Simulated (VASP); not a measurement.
# NiS (P6_3/mmc) in VASP: a series of runs, part 2 of 2

VASP 6.6.1. The steps go on from the part before.

## 4. Single point, LDA

INCAR

```
ALGO = Normal ; EDIFF = 1E-7
ENCUT = 520 ; ISIF = 2
ISMEAR = 0 ; LASPH = T
LCHARG = T ; LELF = T
LREAL = F ; LVHAR = T
LWAVE = F ; NBANDS = 24
NELM = 100 ; PREC = Accurate
SIGMA = 0.1
```

KPOINTS

```
k-points
0
Gamma
  15 15 8
```

POSCAR

```
NiS
1.0
    3.3818378850      0.0000000000      0.0000000000
   -1.6909189425      2.9287575199      0.0000000000
    0.0000000000      0.0000000000      5.0039842192
Ni S
2 2
Direct
    0.0000000000      0.0000000000      0.0125000000
    0.0000000000      0.0000000000      0.5125000000
    0.3333333333      0.6666666667      0.2625000000
    0.6666666667      0.3333333333      0.7625000000
```

Potentials or basis: VASP PAW LDA potentials, release 64 (Ni, S).

The run is started by

```
$ cat potpaw_LDA.64/Ni/POTCAR potpaw_LDA.64/S/POTCAR > POTCAR
$ mpirun -np 1 vasp_std > vasp.out
```

OUTCAR:

```text
EDIFF = 1E-7
   ENCUT = 520
   ISIF = 2
   ISMEAR = 0
   LASPH = T
   LREAL = F
   NELM = 100
   PREC = Accurate

 ion  position               nearest neighbor table
   1  0.000  0.000  0.013-   3 2.32   4 2.32   4 2.32   3 2.32   4 2.32   3 2.32   2 2.50   2 2.50

   2  0.000  0.000  0.513-   3 2.32   4 2.32   4 2.32   3 2.32   4 2.32   3 2.32   1 2.50   1 2.50

   3  0.333  0.667  0.263-   1 2.32   2 2.32   1 2.32   2 2.32   1 2.32   2 2.32
   4  0.667  0.333  0.763-   1 2.32   2 2.32   1 2.32   2 2.32   1 2.32   2 2.32

  LATTYP: Found a hexagonal cell.
 ALAT       =     3.3818378850
 C/A-ratio  =     1.4796641322

  Lattice vectors:

 A1 = (   3.3818378850,   0.0000000000,   0.0000000000)
 A2 = (  -1.6909189425,   2.9287575199,   0.0000000000)
 A3 = (   0.0000000000,   0.0000000000,   5.0039842192)

Analysis of symmetry for initial positions (statically):
=====================================================================
 Subroutine PRICEL returns:
 Original cell was already a primitive cell.

 Routine SETGRP: Setting up the symmetry group for a
 hexagonal supercell.

 Subroutine GETGRP returns: Found 24 space group operations
 (whereof  6 operations were pure point group operations)
 out of a pool of 24 trial point group operations.

The static configuration has the point symmetry C_3v.
 The point group associated with its full space group is D_6h.

Analysis of symmetry for dynamics (positions and initial velocities):
=====================================================================
 Subroutine PRICEL returns:
 Original cell was already a primitive cell.

 Routine SETGRP: Setting up the symmetry group for a
 hexagonal supercell.

 Subroutine GETGRP returns: Found 24 space group operations
 (whereof  6 operations were pure point group operations)
 out of a pool of 24 trial point group operations.

The dynamic configuration has the point symmetry C_3v.
 The point group associated with its full space group is D_6h.

 Subroutine INISYM returns: Found 24 space group operations
 (whereof  6 operations are pure point group operations),
 and found     1 'primitive' translations

----------------------------------------------------------------------------------------

                                     Primitive cell

  volume of cell :      49.5624

  direct lattice vectors                    reciprocal lattice vectors
     3.381837885  0.000000000  0.000000000     0.295697202  0.170720859  0.000000000
    -1.690918942  2.928757520  0.000000000     0.000000000  0.341441718  0.000000000
     0.000000000  0.000000000  5.003984219     0.000000000  0.000000000  0.199840758

  length of vectors
     3.381837885  3.381837885  5.003984219     0.341441718  0.341441718  0.199840758

  position of ions in fractional coordinates (direct lattice)
     0.000000000  0.000000000  0.012500000
     0.000000000  0.000000000  0.512500000
     0.333333333  0.666666667  0.262500000
     0.666666667  0.333333333  0.762500000

  ion indices of the primitive-cell ions
[... 23 lines left out ...]

  Shift w.r.t. Gamma in fractional coordinates (k-lattice)
     0.000000000  0.000000000  0.000000000

 Subroutine IBZKPT returns following result:
 ===========================================

 Found    135 irreducible k-points:

 Following reciprocal coordinates:
            Coordinates               Weight
  0.000000  0.000000  0.000000      1.000000
  0.066667 -0.000000  0.000000      6.000000
  0.133333  0.000000  0.000000      6.000000
  0.200000 -0.000000  0.000000      6.000000
  0.266667  0.000000  0.000000      6.000000
  0.333333 -0.000000  0.000000      6.000000
[... 16 lines left out ...]
  0.333333  0.200000  0.000000     12.000000
  0.400000  0.200000  0.000000      6.000000
 [... further k-points ...]
   k-points           NKPTS =    135   k-points in BZ     NKDIM =    135   number of bands    NBANDS=     24
   number of dos      NEDOS =    301   number of ions     NIONS =      4
   total plane-waves  NPLWV =  31360
   dimension x,y,z NGX =    28 NGY =   28 NGZ =   40
   dimension x,y,z NGXF=    56 NGYF=   56 NGZF=   80
   ions per type =               2   2
   NGX,Y,Z   is equivalent  to a cutoff of  13.76, 13.76, 13.29 a.u.
   NGXF,Y,Z  is equivalent  to a cutoff of  27.53, 27.53, 26.58 a.u.
 SYSTEM =  unknown system
   PREC   = accura    normal or accurate (medium, high low for compatibility)
   ISTART =      0    job   : 0-new  1-cont  2-samecut
   ICHARG =      2    charge: 1-file 2-atom 10-const
   ISPIN  =      1    spin polarized calculation?
   LNONCOLLINEAR =      F non collinear calculations
   LSORBIT =      F    spin-orbit coupling
   LASPH  =      T    aspherical Exc in radial PAW
   ENCUT  =  520.0 eV  38.22 Ry    6.18 a.u.   6.29  6.29  9.30*2*pi/ulx,y,z
   NELM   =    100;   NELMIN=  2; NELMDL= -5     # of ELM steps
   EDIFF  = 0.1E-06   stopping-criterion for ELM
   LREAL  =      F    real-space projection
   EDIFFG = 0.1E-05   stopping-criterion for IOM
   NSW    =      0    number of steps for IOM
   IBRION =     -1    ionic relax: 0-MD 1-quasi-New 2-CG
   NFREE  =      0    steps in history (QN), initial steepest desc. (CG)
   ISIF   =      2    stress and relaxation
   ISYM   =      2    0-nonsym 1-usesym 2-fastsym
   POTIM  = 0.5000    time-step for ionic-motion
   TEBEG  =    0.0;   TEEND  =   0.0 temperature during run
   PSTRESS=    0.0 pullay stress
   NELECT =      32.0000    total number of electrons
   NUPDOWN=      -1.0000    fix difference up-down
   EMIN   =  10.00;   EMAX   =-10.00  energy-range for DOS
   EFERMI =   0.00;   METHOD = LEGACY
   ISMEAR =     0;   SIGMA  =   0.10  broadening in eV -4-tet -1-fermi 0-gaus
   EFERMI_NEDOS =   21; number of points for ismear=-14 and -15
   IALGO  =     38    algorithm
   IMIX   =      4    mixing-type and parameters
     AMIX     =   0.40;   BMIX     =  1.00
     AMIX_MAG =   1.60;   BMIX_MAG =  1.00
  volume/ion in A,a.u.               =      12.39        83.62
  Fermi-wavevector in a.u.,A,eV,Ry     =   1.414949  2.673866 27.239960  2.002081
  Thomas-Fermi vector in A             =   2.536438
   LORBIT       =      0    0 simple, 1 ext, 2 COOP (PROOUT), +10 PAW based schemes
   GGA     = CA    functional components
   LHFCALC =     F    Hartree Fock is set to
   AEXX    =    0.0000 exact exchange contribution
   IVDW    =     0    specifies the selected vdW correction
   LEPSILON=     F    determine dielectric tensor
   LRPA    =     F    only Hartree local field effects (RPA)
 non-spin polarized calculation
 Gauss-broadening in eV      SIGMA  =   0.10
  energy-cutoff  :      520.00
  volume of cell :       49.56
 maximum number of plane-waves:      1351
 NGX is ok and might be reduce to    28
   NGX = 13   NGY = 13   NGZ = 19

 number of electron      31.9999983 magnetization

 Free energy of the ion-electron system (eV)
  ---------------------------------------------------
  ext. energy  EPLUGINS =         0.00000000
  ---------------------------------------------------
  free energy    TOTEN  =       -24.20401771 eV

  energy without entropy =      -24.19012362  energy(sigma->0) =      -24.19707067

 E-fermi :   9.7155     XC(G=0): -12.5027

 val. band max:        9.7153779478   @ k =   0.1333   0.0667   0.1250
 cond. band min:       9.7293312552   @ k =   0.1333   0.0000   0.0000
 fundamental gap:      0.0139533074
 Fermi energy:         9.7154978584

 k-point     1 :       0.0000    0.0000    0.0000
  band No.  band energies     occupation
      1      -6.7375      2.00000
      2      -3.8001      2.00000
      3       1.4011      2.00000
      4       4.2419      2.00000
      5       4.2419      2.00000
      6       5.9863      2.00000
[... 637 lines left out ...]
     23      19.3369      0.00000
     24      19.7157      0.00000

 [... further k-points ...]

------------------------ aborting loop because EDIFF is reached ----------------------------------------

  FORCE on cell =-STRESS in cart. coord.  units (eV):
  Direction    XX          YY          ZZ          XY          YZ          ZX
  --------------------------------------------------------------------------------------
  -------------------------------------------------------------------------------------
  Total        0.0213546      0.0213546      0.0598473      0.0000000      0.0000000      0.0000000
  in kB        0.6903204      0.6903204      1.9346515      0.0000000      0.0000000      0.0000000
  external PRESSURE =       1.1050974 kB  Pullay stress =       0.0000000 kB

 VOLUME and BASIS-vectors are now :
 -----------------------------------------------------------------------------
  energy-cutoff  :      520.00
  volume of cell :       49.56
      direct lattice vectors                 reciprocal lattice vectors
     3.381837885  0.000000000  0.000000000     0.295697202  0.170720859  0.000000000
    -1.690918942  2.928757520  0.000000000     0.000000000  0.341441718  0.000000000
     0.000000000  0.000000000  5.003984219     0.000000000  0.000000000  0.199840758

 POSITION                                       TOTAL-FORCE (eV/Angst)
 -----------------------------------------------------------------------------------
      0.00000      0.00000      0.06255         0.000000      0.000000      0.000000
      0.00000      0.00000      2.56454         0.000000      0.000000      0.000000
     -0.00000      1.95251      1.31355        -0.000000     -0.000000     -0.000000
      1.69092      0.97625      3.81554         0.000000      0.000000     -0.000000
 -----------------------------------------------------------------------------------
    total drift:                               -0.000000      0.000000      0.000000

  FREE ENERGIE OF THE ION-ELECTRON SYSTEM (eV)
  ---------------------------------------------------
  free  energy   TOTEN  =       -24.2040177090 eV

  energy  without entropy=      -24.1901236212  energy(sigma->0) =      -24.19707067
```

It took 2.7 min on 1 thread of AMD EPYC 7R43 (Zen 3), shared host; peak memory 0.22 GiB.

What came out:

```yaml
Free_energy: -24.2040 eV
Pressure: 0.1 GPa
Band_gap_on_the_k_mesh: zero (bands 16 and 17 overlap by 0.93 eV)
```

Stress tensor (GPa, compression positive):
```
0.07 0.00 0.00
0.00 0.07 0.00
0.00 0.00 0.19
```

Caveat: the run has no spin polarisation.
